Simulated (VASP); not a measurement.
# CdS (P6_3mc) in VASP: single point with r2SCAN+rVV10

Aim: the single point of CdS with r2SCAN+rVV10.

All numbers are computed with VASP 6.6.1; they aren't measurements. Logs are shortened: lines on timing, memory, paths and dates and some standing lists are left out, and cuts for length are marked.

### Step 1. The cell of the first run

It takes space group P6_3mc (No. 186, hexagonal). Conventional cell: a = 4.140 Å, b = 4.140 Å, c = 13.492 Å, α = 90.00°, β = 90.00°, γ = 120.00°. Cd (site symmetry 3m) has 4 S at 2.53 to 2.54 Å within 3.3 Å. Within 3.3 Å of Cd (site symmetry 3m) lie 4 S at 2.53 Å. S (site symmetry 3m) has 4 Cd at 2.53 to 2.54 Å within 3.3 Å. S (site symmetry 3m) has 4 Cd at 2.53 Å within 3.3 Å.

### Step 2. Single point, r2SCAN+rVV10

POSCAR reads:

```
CdS
1.0
    4.1402952726      0.0000000000      0.0000000000
   -2.0701476363      3.5856008852      0.0000000000
    0.0000000000      0.0000000000     13.4921848296
Cd S
4 4
Direct
    0.0000000000      0.0000000000     -0.0003092893
    0.3333333333      0.6666666667      0.2499089020
    0.0000000000      0.0000000000      0.4996907107
    0.6666666667      0.3333333333      0.7499089020
    0.0000000000      0.0000000000      0.1876129722
    0.3333333333      0.6666666667      0.4377874150
    0.0000000000      0.0000000000      0.6876129722
    0.6666666667      0.3333333333      0.9377874150
```

INCAR.step1 reads:

```
PREC = Accurate
ENCUT = 520
ISMEAR = -1
SIGMA = 0.03
LREAL = False
LASPH = True
NELM = 60
NBANDS = 46
GGA = PE
ALGO = Normal
EDIFF = 1E-4
LWAVE = True
LCHARG = False
```

INCAR.step2 reads:

```
PREC = Accurate
ENCUT = 520
EDIFF = 1E-7
ISMEAR = -1
SIGMA = 0.03
LREAL = False
LASPH = True
NELM = 60
ALGO = Normal
ISIF = 2
LWAVE = False
LCHARG = True
METAGGA = R2SCAN
LMIXTAU = True
LUSE_VDW = True
IVDW_NL = 2
BPARAM = 11.95
CPARAM = 0.0093
LELF = True
LVHAR = True
NBANDS = 46
ISTART = 1
```

KPOINTS reads:

```
regular mesh
0
Gamma
  12 12 2
```

Potentials or basis: VASP PAW PBE potentials, release 64 (Cd, S).

Run with:

```sh
cat potpaw_PBE.64/Cd/POTCAR potpaw_PBE.64/S/POTCAR > POTCAR
cp INCAR.step1 INCAR
mpirun -np 1 vasp_std > vasp.out
cp INCAR.step2 INCAR
mpirun -np 1 vasp_std > vasp.out
```

OUTCAR:

```text
PREC = Accurate
   ENCUT = 520
   EDIFF = 1E-7
   ISMEAR = -1
   LREAL = False
   LASPH = True
   NELM = 60
   ISIF = 2
   METAGGA = R2SCAN
   IVDW_NL = 2
   BPARAM = 11.95
   ISTART = 1

 ion  position               nearest neighbor table
   1  0.000  0.000  1.000-   8 2.53   8 2.53   8 2.53   5 2.54
   2  0.333  0.667  0.250-   5 2.53   5 2.53   5 2.53   6 2.53
   3  0.000  0.000  0.500-   6 2.53   6 2.53   6 2.53   7 2.54
   4  0.667  0.333  0.750-   7 2.53   7 2.53   7 2.53   8 2.53
   5  0.000  0.000  0.188-   2 2.53   2 2.53   2 2.53   1 2.54
   6  0.333  0.667  0.438-   3 2.53   3 2.53   3 2.53   2 2.53
   7  0.000  0.000  0.688-   4 2.53   4 2.53   4 2.53   3 2.54
   8  0.667  0.333  0.938-   1 2.53   1 2.53   1 2.53   4 2.53

  LATTYP: Found a hexagonal cell.
 ALAT       =     4.1402952726
 C/A-ratio  =     3.2587494228

  Lattice vectors:

 A1 = (   4.1402952726,   0.0000000000,   0.0000000000)
 A2 = (  -2.0701476363,   3.5856008852,   0.0000000000)
 A3 = (   0.0000000000,   0.0000000000,  13.4921848296)

Analysis of symmetry for initial positions (statically):
=====================================================================
 Subroutine PRICEL returns:
 Original cell was already a primitive cell.

 Routine SETGRP: Setting up the symmetry group for a
 hexagonal supercell.

 Subroutine GETGRP returns: Found 12 space group operations
 (whereof  6 operations were pure point group operations)
 out of a pool of 24 trial point group operations.

The static configuration has the point symmetry C_3v.
 The point group associated with its full space group is C_6v.

Analysis of symmetry for dynamics (positions and initial velocities):
=====================================================================
 Subroutine PRICEL returns:
 Original cell was already a primitive cell.

 Routine SETGRP: Setting up the symmetry group for a
 hexagonal supercell.

 Subroutine GETGRP returns: Found 12 space group operations
 (whereof  6 operations were pure point group operations)
 out of a pool of 24 trial point group operations.

The dynamic configuration has the point symmetry C_3v.
 The point group associated with its full space group is C_6v.

 Subroutine INISYM returns: Found 12 space group operations
 (whereof  6 operations are pure point group operations),
 and found     1 'primitive' translations

----------------------------------------------------------------------------------------

                                     Primitive cell

  volume of cell :     200.2975

  direct lattice vectors                    reciprocal lattice vectors
     4.140295273  0.000000000  0.000000000     0.241528667  0.139446641  0.000000000
    -2.070147636  3.585600885  0.000000000     0.000000000  0.278893282  0.000000000
     0.000000000  0.000000000 13.492184830     0.000000000  0.000000000  0.074116981

  length of vectors
     4.140295273  4.140295273 13.492184830     0.278893282  0.278893282  0.074116981

  position of ions in fractional coordinates (direct lattice)
     0.000000000  0.000000000  0.999690711
     0.333333333  0.666666667  0.249908902
     0.000000000  0.000000000  0.499690711
     0.666666667  0.333333333  0.749908902
     0.000000000  0.000000000  0.187612972
     0.333333333  0.666666667  0.437787415
     0.000000000  0.000000000  0.687612972
     0.666666667  0.333333333  0.937787415

  ion indices of the primitive-cell ions
   primitive index   ion index
                 1           1
                 2           2
                 3           3
                 4           4
                 5           5
                 6           6
                 7           7
                 8           8

----------------------------------------------------------------------------------------

 KPOINTS: regular mesh

Automatic generation of k-mesh.
 Grid dimensions read from file:
 generate k-points for:   12   12    2

 Generating k-lattice:

  Cartesian coordinates                     Fractional coordinates (reciprocal lattice)
     0.020127389  0.011620553  0.000000000     0.083333333  0.000000000  0.000000000
     0.000000000  0.023241107  0.000000000     0.000000000  0.083333333  0.000000000
     0.000000000  0.000000000  0.037058490     0.000000000  0.000000000  0.500000000

  Length of vectors
     0.023241107  0.023241107  0.037058490

  Shift w.r.t. Gamma in fractional coordinates (k-lattice)
     0.000000000  0.000000000  0.000000000

 Subroutine IBZKPT returns following result:
 ===========================================

 Found     38 irreducible k-points:

 Following reciprocal coordinates:
            Coordinates               Weight
  0.000000  0.000000  0.000000      1.000000
  0.083333 -0.000000  0.000000      6.000000
  0.166667 -0.000000  0.000000      6.000000
  0.250000 -0.000000  0.000000      6.000000
  0.333333 -0.000000  0.000000      6.000000
  0.416667 -0.000000  0.000000      6.000000
[... 16 lines left out ...]
  0.250000 -0.000000  0.500000      6.000000
  0.333333 -0.000000  0.500000      6.000000
 [... further k-points ...]
   k-points           NKPTS =     38   k-points in BZ     NKDIM =     38   number of bands    NBANDS=     46
   number of dos      NEDOS =    301   number of ions     NIONS =      8
   total plane-waves  NPLWV = 102400
   dimension x,y,z NGX =    32 NGY =   32 NGZ =  100
   dimension x,y,z NGXF=    64 NGYF=   64 NGZF=  200
   ions per type =               4   4
   NGX,Y,Z   is equivalent  to a cutoff of  12.85, 12.85, 12.32 a.u.
   NGXF,Y,Z  is equivalent  to a cutoff of  25.70, 25.70, 24.64 a.u.
 SYSTEM =  unknown system
   PREC   = accura    normal or accurate (medium, high low for compatibility)
   ISTART =      1    job   : 0-new  1-cont  2-samecut
   ICHARG =      0    charge: 1-file 2-atom 10-const
   ISPIN  =      1    spin polarized calculation?
   LNONCOLLINEAR =      F non collinear calculations
   LSORBIT =      F    spin-orbit coupling
   LASPH  =      T    aspherical Exc in radial PAW
   ENCUT  =  520.0 eV  38.22 Ry    6.18 a.u.   7.70  7.70 25.09*2*pi/ulx,y,z
   NELM   =     60;   NELMIN=  2; NELMDL=  0     # of ELM steps
   EDIFF  = 0.1E-06   stopping-criterion for ELM
   LREAL  =      F    real-space projection
   EDIFFG = 0.1E-05   stopping-criterion for IOM
   NSW    =      0    number of steps for IOM
   IBRION =     -1    ionic relax: 0-MD 1-quasi-New 2-CG
   NFREE  =      0    steps in history (QN), initial steepest desc. (CG)
   ISIF   =      2    stress and relaxation
   ISYM   =      2    0-nonsym 1-usesym 2-fastsym
   POTIM  = 0.5000    time-step for ionic-motion
   TEBEG  =    0.0;   TEEND  =   0.0 temperature during run
   PSTRESS=    0.0 pullay stress
   NELECT =      72.0000    total number of electrons
   NUPDOWN=      -1.0000    fix difference up-down
   EMIN   =  10.00;   EMAX   =-10.00  energy-range for DOS
   EFERMI =   0.00;   METHOD = LEGACY
   ISMEAR =    -1;   SIGMA  =   0.03  broadening in eV -4-tet -1-fermi 0-gaus
   EFERMI_NEDOS =   21; number of points for ismear=-14 and -15
   IALGO  =     38    algorithm
   IMIX   =      4    mixing-type and parameters
     AMIX     =   0.40;   BMIX     =  1.00
     AMIX_MAG =   1.60;   BMIX_MAG =  1.00
  volume/ion in A,a.u.               =      25.04       168.96
  Fermi-wavevector in a.u.,A,eV,Ry     =   1.164020  2.199679 18.435116  1.354943
  Thomas-Fermi vector in A             =   2.300563
   LORBIT       =      0    0 simple, 1 ext, 2 COOP (PROOUT), +10 PAW based schemes
   METAGGA = R2SCAN    functional components
   LHFCALC =     F    Hartree Fock is set to
   AEXX    =    0.0000 exact exchange contribution
   IVDW_NL    =     2    kernel type
   BPARAM     =11.9500
   IVDW    =     0    specifies the selected vdW correction
   LEPSILON=     F    determine dielectric tensor
   LRPA    =     F    only Hartree local field effects (RPA)
 non-spin polarized calculation
  energy-cutoff  :      520.00
  volume of cell :      200.30
 maximum number of plane-waves:      5433
 NGX is ok and might be reduce to    32

 number of electron      71.9999989 magnetization

 Free energy of the ion-electron system (eV)
  ---------------------------------------------------
  ext. energy  EPLUGINS =         0.00000000
  ---------------------------------------------------
  free energy    TOTEN  =      -116.48265122 eV

  energy without entropy =     -116.48265122  energy(sigma->0) =     -116.48265122

 E-fermi :   1.6173     XC(G=0):  -9.7614

 val. band max:        0.9564808346   @ k =   0.0000   0.0000   0.0000
 cond. band min:       2.5126276917   @ k =   0.0000   0.0000   0.0000
 fundamental gap:      1.5561468571
 Fermi energy:         1.6172848146

 k-point     1 :       0.0000    0.0000    0.0000
  band No.  band energies     occupation
      1     -11.8713      2.00000
      2     -11.6570      2.00000
      3     -11.6536      2.00000
      4     -11.4428      2.00000
      5      -6.9543      2.00000
      6      -6.9512      2.00000
[... 38 lines left out ...]
     45       8.1049      0.00000
     46       8.1721      0.00000

 k-point     2 :       0.0833   -0.0000    0.0000
  band No.  band energies     occupation
      1     -11.8462      2.00000
      2     -11.6383      2.00000
      3     -11.6350      2.00000
      4     -11.4314      2.00000
      5      -6.9456      2.00000
      6      -6.9404      2.00000
[... 38 lines left out ...]
     45       8.0635      0.00000
     46       8.1719      0.00000

 k-point     3 :       0.1667   -0.0000    0.0000
  band No.  band energies     occupation
      1     -11.7761      2.00000
      2     -11.5871      2.00000
      3     -11.5840      2.00000
      4     -11.4014      2.00000
      5      -6.9205      2.00000
      6      -6.9121      2.00000
[... 38 lines left out ...]
     45       8.0360      0.00000
     46       8.3122      0.00000

 k-point     4 :       0.2500   -0.0000    0.0000
  band No.  band energies     occupation
      1     -11.6766      2.00000
      2     -11.5171      2.00000
      3     -11.5143      2.00000
      4     -11.3636      2.00000
      5      -6.8889      2.00000
      6      -6.8775      2.00000
[... 920 lines left out ...]
     45       8.3818      0.00000
     46       8.3819      0.00000

 k-point    23 :       0.2500   -0.0000    0.5000
  band No.  band energies     occupation
      1     -11.6288      2.00000
      2     -11.6288      2.00000
      3     -11.4070      2.00000
      4     -11.4070      2.00000
      5      -6.8641      2.00000
      6      -6.8641      2.00000
[... 38 lines left out ...]
     45       8.4331      0.00000
     46       8.4331      0.00000

 k-point    24 :       0.3333   -0.0000    0.5000
  band No.  band energies     occupation
      1     -11.5330      2.00000
      2     -11.5330      2.00000
      3     -11.3641      2.00000
      4     -11.3641      2.00000
      5      -6.8439      2.00000
      6      -6.8439      2.00000
[... 38 lines left out ...]
     45       8.6163      0.00000
     46       8.6163      0.00000

 [... further k-points ...]

------------------------ aborting loop because EDIFF is reached ----------------------------------------

  FORCE on cell =-STRESS in cart. coord.  units (eV):
  Direction    XX          YY          ZZ          XY          YZ          ZX
  --------------------------------------------------------------------------------------
  -------------------------------------------------------------------------------------
  Total        0.4878051      0.4878051      0.5188007      0.0000000      0.0000000      0.0000000
  in kB        3.9019475      3.9019475      4.1498806      0.0000000      0.0000000      0.0000000
  external PRESSURE =       3.9845919 kB  Pullay stress =       0.0000000 kB

 VOLUME and BASIS-vectors are now :
 -----------------------------------------------------------------------------
  energy-cutoff  :      520.00
  volume of cell :      200.30
      direct lattice vectors                 reciprocal lattice vectors
     4.140295273  0.000000000  0.000000000     0.241528667  0.139446641  0.000000000
    -2.070147636  3.585600885  0.000000000     0.000000000  0.278893282  0.000000000
     0.000000000  0.000000000 13.492184830     0.000000000  0.000000000  0.074116981

 POSITION                                       TOTAL-FORCE (eV/Angst)
 -----------------------------------------------------------------------------------
      0.00000      0.00000     13.48801        -0.000000      0.000000     -0.002020
     -0.00000      2.39040      3.37182         0.000000      0.000000     -0.002989
      0.00000      0.00000      6.74192         0.000000      0.000000     -0.002020
      2.07015      1.19520     10.11791         0.000000     -0.000000     -0.002989
      0.00000      0.00000      2.53131        -0.000000      0.000000      0.001780
     -0.00000      2.39040      5.90671        -0.000000      0.000000      0.003230
      0.00000      0.00000      9.27740        -0.000000      0.000000      0.001780
      2.07015      1.19520     12.65280        -0.000000      0.000000      0.003230
 -----------------------------------------------------------------------------------
    total drift:                               -0.000000     -0.000000     -0.013252

  FREE ENERGIE OF THE ION-ELECTRON SYSTEM (eV)
  ---------------------------------------------------
  free  energy   TOTEN  =      -116.4826512212 eV

  energy  without entropy=     -116.4826512212  energy(sigma->0) =     -116.48265122
```

Wall time 16 min (1 thread of Intel Xeon 6975P-C (Granite Rapids), shared host); peak memory 0.87 GiB.

Results:

* Free energy: -116.4827 eV
* Pressure: 0.4 GPa
* Largest force: 0.003 eV/Å
* Band gap on the k mesh: 1.56 eV

Forces in eV/Å, atoms in the order of the input:
```
Cd   0.000  0.000 -0.002
Cd   0.000  0.000 -0.003
Cd   0.000  0.000 -0.002
Cd   0.000  0.000 -0.003
S    0.000  0.000  0.002
S    0.000  0.000  0.003
S    0.000  0.000  0.002
S    0.000  0.000  0.003
```

Levels at points of the mesh, in eV from the valence-band top:
| k point | band 33 | band 34 | band 35 | band 36 | band 37 | band 38 | band 39 | band 40 |
| --- | --- | --- | --- | --- | --- | --- | --- | --- |
| (0.00, 0.00, 0.00) | -0.39 | -0.02 | 0.00 | 0.00 | 1.56 | 3.12 | 3.30 | 3.32 |
| (0.50, 0.00, 0.00) | -1.36 | -1.33 | -0.92 | -0.76 | 3.51 | 3.67 | 4.26 | 4.61 |
| (0.00, 0.00, 0.50) | -0.12 | -0.12 | -0.12 | -0.12 | 2.39 | 2.39 | 3.35 | 3.35 |
| (0.50, 0.00, 0.50) | -1.23 | -1.23 | -0.95 | -0.95 | 3.91 | 3.91 | 4.22 | 4.22 |

Caveat: the PAW data sets were made with another functional, which shifts forces and pressure a little. A k mesh can miss the band edges.
